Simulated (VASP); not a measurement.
Write the native input for VASP 6.6.1 that does the following.

```yaml
Task: relaxation of the atoms
Functional: LDA
Potentials_or_basis: VASP PAW LDA potentials, release 64 (Hf_pv)
Cutoff: 520 eV
k_mesh: 12 × 8 × 1
Occupations: fermi-dirac, width 0.05 eV
Spin: no spin polarisation
Dipole_correction: yes
Further_INCAR_settings: ALGO = Normal; EDIFF = 1e-07; IBRION = 2; EDIFFG = -0.01; NSW = 32
```

The structure of Hf lies in POSCAR:

```
Hf
1.0
    3.1190139515      0.0000000000      0.0000000000
    0.0000000000      4.9418267774      0.0000000000
    0.0000000000      0.0000000000     16.9004000000
Hf
2
Direct
    0.7500000000      0.7500000000      0.4774358356
    0.2500000000      0.2500000000      0.5225641644
```

The input as run:

INCAR

```
  PREC = Accurate
  ENCUT = 520
  EDIFF = 1E-7
  ISMEAR = -1
  SIGMA = 0.05
  LREAL = F
  LASPH = T
  NELM = 80
  ALGO = Normal
  ISIF = 2
  LWAVE = F
  LCHARG = F
  LDIPOL = T
  IDIPOL = 3
  DIPOL = 0.5 0.5 0.500
  IBRION = 2
  NSW = 32
  EDIFFG = -0.01
```

KPOINTS

```
regular mesh
0
Gamma
  12 8 1
```

Potentials or basis: VASP PAW LDA potentials, release 64 (Hf_pv).

Launch:

```sh
$ cat potpaw_LDA.64/Hf_pv/POTCAR > POTCAR
$ mpirun -np 1 vasp_std > vasp.out
```

It gave:

```yaml
Energy_gained_by_relaxing: 0.1 meV/atom
Ionic_steps: 4
Largest_force_after_relaxing: 0.008 eV/Å
Band_gap_on_the_k_mesh: zero (bands 10 and 11 overlap by 0.18 eV)
```

Caveat: spin-orbit coupling is left out, which moves the levels of the heavy elements.

Run time: 5.5 min on 1 thread of Intel(R) Xeon(R) Platinum 8488C (Sapphire Rapids), on a shared host, peak memory 0.34 GiB.
